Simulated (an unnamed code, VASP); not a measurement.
**TiO2 in VASP and in the unnamed code**

The input INCAR:

```
SYSTEM = TiO2
PREC = Accurate
ENCUT = 520
EDIFF = 1E-6
ISMEAR = 0
SIGMA = 0.05
LREAL = .FALSE.
LASPH = .TRUE.
NELM = 150
ALGO = Normal
ISIF = 2
LWAVE = .FALSE.
LCHARG = .FALSE.
LMAXMIX = 4
LDAU = .TRUE.
LDAUTYPE = 2
LDAUL = 2 -1
LDAUU = 4 0
LDAUJ = 0 0
LDAUPRINT = 1
GGA = PE
NBANDS = 33
```

Contents of KPOINTS:

```
regular mesh
0
G
  6 6 6
  0 0 0
```

The input POSCAR:

```
TiO2
1.0
    2.6847502805     -2.6848248863     -0.0200337111
    2.6847502805      2.6848248863     -0.0200337111
   -2.6483287093      0.0000000000      4.8834674903
Ti O
2 4
Direct
    0.1250069486      0.8749930514      0.2500000000
    0.8749930514      0.1250069486      0.7500000000
    0.3394254028      0.0894486781      0.6788605275
    0.6605745972      0.9105513219      0.3211394725
    0.9105513219      0.6605745972      0.8211394725
    0.0894486781      0.3394254028      0.1788605275
```

Input for the unnamed code:

```yaml
crystal:
  lattice:
    - [2.6847502805, -2.6848248863, -0.0200337111]
    - [2.6847502805, 2.6848248863, -0.0200337111]
    - [-2.6483287093, 0.0, 4.8834674903]
  atoms:
    - { symbol: Ti, position: [0.1250069486, 0.8749930514, 0.25] }
    - { symbol: Ti, position: [0.8749930514, 0.1250069486, 0.75] }
    - { symbol: O, position: [0.3394254028, 0.0894486781, 0.6788605275] }
    - { symbol: O, position: [0.6605745972, 0.9105513219, 0.3211394725] }
    - { symbol: O, position: [0.9105513219, 0.6605745972, 0.8211394725] }
    - { symbol: O, position: [0.0894486781, 0.3394254028, 0.1788605275] }
basis:
  ecutwfc: 520.0
kpoints:
  mp_grid: { grid: [6, 6, 6] }
hamiltonian:
  xc: pbe
  pseudopotentials: { kind: paw, paw: { folder: soft_1 } }
  hubbard: { sites: [{ species: Ti, l: d, u_eff: 4.0 }] }
scf:
  occupations: { method: gaussian, width: 0.05 }
output:
  forces: true
  stress: true
  eigenvalues: true
  write_density: true
  write_potential: true
  elf: true
  volumetric_format: npy
```

Alike in both runs: task single point; functional PBE; k mesh 6 × 6 × 6; occupations gaussian, width 0.05 eV; no spin polarisation; Hubbard terms Ti d U = 4.0 eV.

```csv
,VASP,unnamed code
version,VASP 6.6.1,unnamed code
potentials or method,"VASP PAW PBE potentials, release 64 (Ti_sv, O)","scalar-relativistic, plane waves, PAW"
plane-wave cutoff (eV),520,520
valence electrons in the cell,48,48
```

|  | VASP | unnamed code | unnamed code less VASP |
| --- | --- | --- | --- |
| gap on the k mesh at the Fermi level (eV) | 2.39 | 2.32 | -0.065 |
| least direct gap on the mesh (eV) | 2.93 | 2.85 | -0.078 |
| pressure (GPa) | 4.4 | 0.1 | -4.27 |
| traceless stress, the component that is largest in VASP (GPa) | -9.74 | -8.08 | +1.659 |
| rms of the force components (eV/Å) | 0.435 | 0.483 | +0.0480 |

The programs project onto different local orbitals, so the same U acts differently, and such runs can settle in different states. Atom by atom the forces differ by 0.048 eV/Å (rms over components).

Cost of the runs:

- unnamed code: 9.8 s of wall time on 4 threads of an Arm Neoverse N1, started by `dft run input.yaml --threads 4 --pin off --max-ram 8192MiB --backend cpu --events-out ev --progress --plain --runs-dir out`.

Each run was timed once on a host shared with other jobs, which can slow it. A run may also have computed things that aren't shown. The unnamed code was a development build. These times show the scale of the cost.
